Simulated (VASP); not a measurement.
Crystal: Sc2Si3.

```
Sc Si
1.0
     3.92443    0.00000    0.00000
    -1.96221    3.39866    0.00000
     0.00000    0.00000    6.10577
Sc Si
2 3
Cartesian
  0.0000 2.2658 1.4959
  1.9622 1.1329 4.6099
  0.0000 0.0000 0.0000
  0.0000 2.2658 3.9382
  1.9622 1.1329 2.1675
```

```yaml
Program: VASP 6.6.1
Task: relaxation of cell and atoms
Functional: PBE
Potentials_or_basis: VASP PAW PBE potentials, release 64 (Sc_sv, Si)
Cutoff: 600 eV
k_mesh: 6 × 6 × 4
Occupations: gaussian, width 0.1 eV
Spin: no spin polarisation
```

At the start: pressure 27.2 GPa; volume 16.29 Å³/atom.

Question: Where does the relaxation end?

Answer: Over 38 steps the energy falls by 932.7 meV/atom and the volume is 19.31 Å³/atom (+18.5 %); space group P-3m1 (No. 164, to 0.1 Å) before and after.

Step by step:
```tsv
step	energy change (eV)	largest force (eV/Å)	pressure (GPa)	volume (Å³)
1	0.0000	3.8192	27.17	81.44
2	-1.9653	0.7685	-8.08	118.34
3	-2.2713	1.3967	-2.17	105.81
4	-2.4789	1.1004	-1.29	103.20
5	-2.7417	0.8524	3.03	95.61
6	-2.8982	0.9572	0.05	99.16
7	-2.9498	0.8542	-2.28	102.48
8	-3.0308	0.3369	-1.21	101.02
9	-3.0308	0.3374	-1.20	101.01
10	-3.0611	0.3120	0.54	98.78
11	-3.0685	0.3292	2.02	97.07
12	-3.0862	0.3882	2.22	96.94
13	-3.1540	0.5492	2.80	96.52
14	-3.3418	0.7014	3.76	95.57
15	-3.7307	1.0068	5.59	93.24
16	-3.0900	4.3747	14.68	87.08
17	-3.7047	2.1775	7.36	91.59
18	-3.7143	2.0400	7.09	91.84
19	-3.7216	2.0771	7.06	91.85
20	-3.7404	2.1870	6.96	91.87
21	-3.7658	2.3897	6.84	91.88
22	-3.7742	2.7576	6.78	91.82
23	-3.8213	2.6774	6.32	92.12
24	-3.9523	2.4418	4.97	93.01
25	-4.1693	1.9903	2.49	94.77
26	-4.4337	1.2154	-1.64	98.24
27	-4.3687	0.4096	-7.08	104.95
28	-4.5019	0.7472	-4.14	100.86
29	-4.5556	0.6351	-3.36	99.74
30	-4.6372	0.2877	-0.66	96.52
31	-4.6389	0.2213	-0.10	95.95
32	-4.6389	0.2331	-0.20	96.05
33	-4.6424	0.2227	-0.12	95.98
34	-4.6507	0.1977	0.13	95.80
35	-4.6575	0.1597	0.70	95.40
36	-4.6617	0.0939	0.07	96.16
37	-4.6624	0.0895	-0.33	96.67
38	-4.6635	0.0298	-0.11	96.54
```

Final structure:
```yaml
crystal:
  lattice:
    - [3.71179, 0.00000, 0.00000]
    - [-1.85590, 3.21451, 0.00000]
    - [0.00000, 0.00000, 8.09084]
  atoms:
    - { symbol: Sc, position: [0.33333, 0.66667, 0.20410] }
    - { symbol: Sc, position: [0.66667, 0.33333, 0.79590] }
    - { symbol: Si, position: [0.00000, 0.00000, 0.00000] }
    - { symbol: Si, position: [0.33333, 0.66667, 0.56503] }
    - { symbol: Si, position: [0.66667, 0.33333, 0.43497] }
```

Caveat: the volume moved by over 15 % at a fixed basis, so the end points are rough.

Run time: the PBE cell relaxation behind this (5 atoms in its input) took 14 min of wall time on one MPI rank of AMD EPYC 9R45 (Zen 5). Command: `mpirun -np 1 vasp_std > vasp.out`. The host was shared with other jobs.
